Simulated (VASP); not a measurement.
# Cr (Im-3m) in VASP: further runs

The runs below take Cr through single point, with LDA.

Everything below comes from runs of VASP 6.6.1. Logs are shortened: lines on timing, memory, paths and dates and some standing lists are left out, and cuts for length are marked.

## 1. The cell of the first run

It takes space group Im-3m (No. 229, cubic). Conventional cell: a = 2.788 Å, b = 2.788 Å, c = 2.788 Å, α = 90.00°, β = 90.00°, γ = 90.00°. Cr (site symmetry m-3m) has 14 Cr at 2.41 to 2.79 Å within 3.2 Å.

## 2. Single point, LDA

INCAR reads:

```
PREC = Accurate
ENCUT = 500
EDIFF = 1E-6
ISMEAR = 1
SIGMA = 0.01
LREAL = False
LASPH = True
NELM = 120
ALGO = Normal
ISIF = 2
LWAVE = False
LCHARG = False
NBANDS = 12
GGA_COMPAT = False
```

KPOINTS reads:

```
Automatic mesh
0
Gamma
  16 16 16
```

POSCAR reads:

```
Cr
1.0
   -1.3942485114      1.3942485114      1.3942485114
    1.3942485114     -1.3942485114      1.3942485114
    1.3942485114      1.3942485114     -1.3942485114
Cr
1
Direct
    0.0000000000      0.0000000000      0.0000000000
```

Potentials or basis: VASP PAW LDA potentials, release 64 (Cr_pv).

Command:

```
cat potpaw_LDA.64/Cr_pv/POTCAR > POTCAR
mpirun -np 1 vasp_std > vasp.out
```

OUTCAR:

```text
PREC = Accurate
   ENCUT = 500
   EDIFF = 1E-6
   ISMEAR = 1
   LREAL = False
   LASPH = True
   NELM = 120
   ISIF = 2

 ion  position               nearest neighbor table
   1  0.000  0.000  0.000-

  LATTYP: Found a body centered cubic cell.
 ALAT       =     2.7884970228

  Lattice vectors:

 A1 = (  -1.3942485114,   1.3942485114,   1.3942485114)
 A2 = (   1.3942485114,  -1.3942485114,   1.3942485114)
 A3 = (   1.3942485114,   1.3942485114,  -1.3942485114)

Analysis of symmetry for initial positions (statically):
=====================================================================
 Subroutine PRICEL returns:
 Original cell was already a primitive cell.

 Routine SETGRP: Setting up the symmetry group for a
 body centered cubic supercell.

 Subroutine GETGRP returns: Found 48 space group operations
 (whereof 48 operations were pure point group operations)
 out of a pool of 48 trial point group operations.

The static configuration has the point symmetry O_h .

Analysis of symmetry for dynamics (positions and initial velocities):
=====================================================================
 Subroutine PRICEL returns:
 Original cell was already a primitive cell.

 Routine SETGRP: Setting up the symmetry group for a
 body centered cubic supercell.

 Subroutine GETGRP returns: Found 48 space group operations
 (whereof 48 operations were pure point group operations)
 out of a pool of 48 trial point group operations.

The dynamic configuration has the point symmetry O_h .

 Subroutine INISYM returns: Found 48 space group operations
 (whereof 48 operations are pure point group operations),
 and found     1 'primitive' translations

----------------------------------------------------------------------------------------

                                     Primitive cell

  volume of cell :      10.8413

  direct lattice vectors                    reciprocal lattice vectors
    -1.394248511  1.394248511  1.394248511     0.000000000  0.358616126  0.358616126
     1.394248511 -1.394248511  1.394248511     0.358616126  0.000000000  0.358616126
     1.394248511  1.394248511 -1.394248511     0.358616126  0.358616126  0.000000000

  length of vectors
     2.414909260  2.414909260  2.414909260     0.507159789  0.507159789  0.507159789

  position of ions in fractional coordinates (direct lattice)
     0.000000000  0.000000000  0.000000000

  ion indices of the primitive-cell ions
   primitive index   ion index
                 1           1

----------------------------------------------------------------------------------------

 KPOINTS: Automatic mesh

Automatic generation of k-mesh.
 Grid dimensions read from file:
 generate k-points for:   16   16   16

 Generating k-lattice:

  Cartesian coordinates                     Fractional coordinates (reciprocal lattice)
     0.000000000  0.022413508  0.022413508     0.062500000  0.000000000  0.000000000
     0.022413508  0.000000000  0.022413508     0.000000000  0.062500000  0.000000000
     0.022413508  0.022413508  0.000000000     0.000000000  0.000000000  0.062500000

  Length of vectors
     0.031697487  0.031697487  0.031697487

  Shift w.r.t. Gamma in fractional coordinates (k-lattice)
     0.000000000  0.000000000  0.000000000

 Subroutine IBZKPT returns following result:
 ===========================================

 Found    145 irreducible k-points:

 Following reciprocal coordinates:
            Coordinates               Weight
  0.000000  0.000000  0.000000      1.000000
  0.062500  0.000000  0.000000     12.000000
  0.125000  0.000000  0.000000     12.000000
  0.187500  0.000000  0.000000     12.000000
  0.250000  0.000000  0.000000     12.000000
  0.312500  0.000000  0.000000     12.000000
[... 16 lines left out ...]
  0.187500  0.187500  0.000000     24.000000
  0.250000  0.187500  0.000000     48.000000
 [... further k-points ...]
   k-points           NKPTS =    145   k-points in BZ     NKDIM =    145   number of bands    NBANDS=     12
   number of dos      NEDOS =    301   number of ions     NIONS =      1
   total plane-waves  NPLWV =   5832
   dimension x,y,z NGX =    18 NGY =   18 NGZ =   18
   dimension x,y,z NGXF=    36 NGYF=   36 NGZF=   36
   ions per type =               1
   NGX,Y,Z   is equivalent  to a cutoff of  12.39, 12.39, 12.39 a.u.
   NGXF,Y,Z  is equivalent  to a cutoff of  24.78, 24.78, 24.78 a.u.
 SYSTEM =  unknown system
   PREC   = accura    normal or accurate (medium, high low for compatibility)
   ISTART =      0    job   : 0-new  1-cont  2-samecut
   ICHARG =      2    charge: 1-file 2-atom 10-const
   ISPIN  =      1    spin polarized calculation?
   LNONCOLLINEAR =      F non collinear calculations
   LSORBIT =      F    spin-orbit coupling
   LASPH  =      T    aspherical Exc in radial PAW
   ENCUT  =  500.0 eV  36.75 Ry    6.06 a.u.   4.40  4.40  4.40*2*pi/ulx,y,z
   NELM   =    120;   NELMIN=  2; NELMDL= -5     # of ELM steps
   EDIFF  = 0.1E-05   stopping-criterion for ELM
   LREAL  =      F    real-space projection
   EDIFFG = 0.1E-04   stopping-criterion for IOM
   NSW    =      0    number of steps for IOM
   IBRION =     -1    ionic relax: 0-MD 1-quasi-New 2-CG
   NFREE  =      0    steps in history (QN), initial steepest desc. (CG)
   ISIF   =      2    stress and relaxation
   ISYM   =      2    0-nonsym 1-usesym 2-fastsym
   POTIM  = 0.5000    time-step for ionic-motion
   TEBEG  =    0.0;   TEEND  =   0.0 temperature during run
   PSTRESS=    0.0 pullay stress
   NELECT =      12.0000    total number of electrons
   NUPDOWN=      -1.0000    fix difference up-down
   EMIN   =  10.00;   EMAX   =-10.00  energy-range for DOS
   EFERMI =   0.00;   METHOD = LEGACY
   ISMEAR =     1;   SIGMA  =   0.01  broadening in eV -4-tet -1-fermi 0-gaus
   EFERMI_NEDOS =   21; number of points for ismear=-14 and -15
   IALGO  =     38    algorithm
   IMIX   =      4    mixing-type and parameters
     AMIX     =   0.40;   BMIX     =  1.00
     AMIX_MAG =   1.60;   BMIX_MAG =  1.00
  volume/ion in A,a.u.               =      10.84        73.16
  Fermi-wavevector in a.u.,A,eV,Ry     =   1.693460  3.200176 39.018901  2.867808
  Thomas-Fermi vector in A             =   2.774862
   LORBIT       =      0    0 simple, 1 ext, 2 COOP (PROOUT), +10 PAW based schemes
   GGA     = CA    functional components
   LHFCALC =     F    Hartree Fock is set to
   AEXX    =    0.0000 exact exchange contribution
   IVDW    =     0    specifies the selected vdW correction
   LEPSILON=     F    determine dielectric tensor
   LRPA    =     F    only Hartree local field effects (RPA)
 non-spin polarized calculation
 Methfessel and Paxton  Order N= 1 SIGMA  =   0.01
  energy-cutoff  :      500.00
  volume of cell :       10.84
 maximum number of plane-waves:       285
 NGX is ok and might be reduce to    18
   NGX =  9   NGY =  9   NGZ =  9

 number of electron      12.0000011 magnetization

 Free energy of the ion-electron system (eV)
  ---------------------------------------------------
  ext. energy  EPLUGINS =         0.00000000
  ---------------------------------------------------
  free energy    TOTEN  =       -10.62942976 eV

  energy without entropy =      -10.62945456  energy(sigma->0) =      -10.62943802

 E-fermi :  11.6633     XC(G=0): -14.3784

 val. band max:       11.6556907092   @ k =   0.3750   0.0625   0.0000
 cond. band min:      11.6816468742   @ k =  -0.1875   0.1875   0.1250
 fundamental gap:      0.0259561649
 Fermi energy:        11.6632964227

 k-point     1 :       0.0000    0.0000    0.0000
  band No.  band energies     occupation
      1     -30.5220      2.00000
      2     -30.5220      2.00000
      3     -30.5220      2.00000
      4       3.7269      2.00000
      5      10.7177      2.00000
      6      10.7177      2.00000
      7      10.7177      2.00000
      8      12.8959      0.00000
      9      12.8959      0.00000
     10      17.1040      0.00000
     11      34.5543      0.00000
     12      34.5543      0.00000

 k-point     2 :       0.0625    0.0000    0.0000
  band No.  band energies     occupation
      1     -30.5685      2.00000
      2     -30.5361      2.00000
      3     -30.5226      2.00000
      4       3.9091      2.00000
      5      10.6443      2.00000
      6      10.7057      2.00000
      7      10.8455      2.00000
      8      12.8131      0.00000
      9      12.9009      0.00000
     10      17.1038      0.00000
     11      34.2100      0.00000
     12      34.5221      0.00000

 k-point     3 :       0.1250    0.0000    0.0000
  band No.  band energies     occupation
      1     -30.6991      2.00000
      2     -30.5757      2.00000
      3     -30.5237      2.00000
      4       4.4332      2.00000
      5      10.4400      2.00000
      6      10.6444      2.00000
      7      11.2184      2.00000
      8      12.6357      0.00000
      9      12.9191      0.00000
     10      17.1036      0.00000
     11      33.1906      0.00000
     12      34.2625      0.00000
[... 286 lines left out ...]
 k-point    23 :       0.1875    0.1875    0.0000
  band No.  band energies     occupation
      1     -31.3060      2.00000
      2     -30.7913      2.00000
      3     -30.6044      2.00000
      4       7.3082      2.00000
      5       9.5294      2.00000
      6       9.8670      2.00000
      7      12.3980      0.00000
      8      13.2959      0.00000
      9      14.1281      0.00000
     10      17.1034      0.00000
     11      28.2816      0.00000
     12      29.1241      0.00000

 k-point    24 :       0.2500    0.1875    0.0000
  band No.  band energies     occupation
      1     -31.4214      2.00000
      2     -30.8857      2.00000
      3     -30.6193      2.00000
      4       7.8029      2.00000
      5       9.2934      2.00000
      6      10.0113      2.00000
      7      12.5476      0.00000
      8      13.3985      0.00000
      9      15.2692      0.00000
     10      17.1034      0.00000
     11      26.2866      0.00000
     12      27.9187      0.00000

 [... further k-points ...]

------------------------ aborting loop because EDIFF is reached ----------------------------------------

  FORCE on cell =-STRESS in cart. coord.  units (eV):
  Direction    XX          YY          ZZ          XY          YZ          ZX
  --------------------------------------------------------------------------------------
  -------------------------------------------------------------------------------------
  Total        0.0008424      0.0008424      0.0008424     -0.0000000      0.0000000     -0.0000000
  in kB        0.1244880      0.1244880      0.1244880     -0.0000000      0.0000000     -0.0000000
  external PRESSURE =       0.1244880 kB  Pullay stress =       0.0000000 kB

 VOLUME and BASIS-vectors are now :
 -----------------------------------------------------------------------------
  energy-cutoff  :      500.00
  volume of cell :       10.84
      direct lattice vectors                 reciprocal lattice vectors
    -1.394248511  1.394248511  1.394248511     0.000000000  0.358616126  0.358616126
     1.394248511 -1.394248511  1.394248511     0.358616126  0.000000000  0.358616126
     1.394248511  1.394248511 -1.394248511     0.358616126  0.358616126  0.000000000

 POSITION                                       TOTAL-FORCE (eV/Angst)
 -----------------------------------------------------------------------------------
      0.00000      0.00000      0.00000         0.000000      0.000000     -0.000000
 -----------------------------------------------------------------------------------
    total drift:                                0.000000     -0.000000      0.000000

  FREE ENERGIE OF THE ION-ELECTRON SYSTEM (eV)
  ---------------------------------------------------
  free  energy   TOTEN  =       -10.6294297568 eV

  energy  without entropy=      -10.6294545586  energy(sigma->0) =      -10.62943802
```

Run time: 22 s. Hardware: 1 thread of AMD EPYC 7R13, shared host; peak memory 0.09 GiB.

What came out:

- Free energy: -10.6294 eV
- Pressure: 0.0 GPa
- Band gap on the k mesh: zero (bands 6 and 7 overlap by 3.70 eV)

Levels at points of the mesh, in eV from the Fermi level:
```
           k point  band 2  band 3  band 4  band 5  band 6  band 7  band 8  band 9  band 10  band 11
(0.00, 0.00, 0.00)  -42.19  -42.19   -7.94   -0.95   -0.95   -0.95    1.23    1.23     5.44    22.89
(0.50, 0.00, 0.00)  -42.54  -42.20   -4.70   -2.64    1.27    1.45    1.61    3.19     5.44    10.80
(0.50, 0.50, 0.50)  -42.97  -42.97   -4.70   -4.70    2.76    2.76    2.76    5.44    11.27    11.27
```

Caveat: an empty level that is flat over the whole mesh can mark a ghost state of the potentials, or a narrow d or f band; the run has no spin polarisation. Spin polarisation is off, so any magnetic state and its effect on volume and gap are missing.

## 3. Single point, LDA

INCAR reads:

```
ALGO = Normal
EDIFF = 1E-6
ENCUT = 500
GGA_COMPAT = F
ISIF = 2
ISMEAR = 1
LASPH = T
LCHARG = F
LREAL = F
LWAVE = F
NBANDS = 12
NELM = 120
PREC = Accurate
SIGMA = 0.03
```

KPOINTS reads:

```
k-points
0
Gamma
  16 16 16
```

POSCAR is that of step 2.

Potentials or basis: VASP PAW LDA potentials, release 64 (Cr_pv).

Command:

```
cat potpaw_LDA.64/Cr_pv/POTCAR > POTCAR
mpirun -np 1 vasp_std > vasp.out
```

OUTCAR:

```text
EDIFF = 1E-6
   ENCUT = 500
   ISIF = 2
   ISMEAR = 1
   LASPH = T
   LREAL = F
   NELM = 120
   PREC = Accurate

 ion  position               nearest neighbor table
   1  0.000  0.000  0.000-

  LATTYP: Found a body centered cubic cell.
 ALAT       =     2.7884970228

  Lattice vectors:

 A1 = (  -1.3942485114,   1.3942485114,   1.3942485114)
 A2 = (   1.3942485114,  -1.3942485114,   1.3942485114)
 A3 = (   1.3942485114,   1.3942485114,  -1.3942485114)

[... 529 lines left out ...]
      3     -30.6166      2.00000
      4       7.8036      2.00000
      5       9.2949      2.00000
      6      10.0126      2.00000
      7      12.5496      0.00000
      8      13.4007      0.00000
      9      15.2712      0.00000
     10      17.1073      0.00000
     11      26.2875      0.00000
     12      27.9193      0.00000

 [... further k-points ...]
[... 5 lines left out ...]
  --------------------------------------------------------------------------------------
  -------------------------------------------------------------------------------------
  Total       -0.0000820     -0.0000820     -0.0000820      0.0000000      0.0000000      0.0000000
  in kB       -0.0121244     -0.0121244     -0.0121244      0.0000000      0.0000000      0.0000000
  external PRESSURE =      -0.0121244 kB  Pullay stress =       0.0000000 kB

 VOLUME and BASIS-vectors are now :
 -----------------------------------------------------------------------------
  energy-cutoff  :      500.00
  volume of cell :       10.84
      direct lattice vectors                 reciprocal lattice vectors
    -1.394248511  1.394248511  1.394248511     0.000000000  0.358616126  0.358616126
     1.394248511 -1.394248511  1.394248511     0.358616126  0.000000000  0.358616126
     1.394248511  1.394248511 -1.394248511     0.358616126  0.358616126  0.000000000

 POSITION                                       TOTAL-FORCE (eV/Angst)
 -----------------------------------------------------------------------------------
      0.00000      0.00000      0.00000         0.000000     -0.000000      0.000000
 -----------------------------------------------------------------------------------
    total drift:                                0.000000     -0.000000      0.000000

  FREE ENERGIE OF THE ION-ELECTRON SYSTEM (eV)
  ---------------------------------------------------
  free  energy   TOTEN  =       -10.6293993202 eV

  energy  without entropy=      -10.6293255476  energy(sigma->0) =      -10.62937473
```

Wall time 27 s (1 thread of AMD EPYC 7R13, shared host); peak memory 0.09 GiB.

Results:

* Free energy: -10.6294 eV
* Pressure: 0.0 GPa
* Band gap on the k mesh: zero (bands 6 and 7 overlap by 3.70 eV)

Caveat: an empty level that is flat over the whole mesh can mark a ghost state of the potentials, or a narrow d or f band; the run has no spin polarisation.
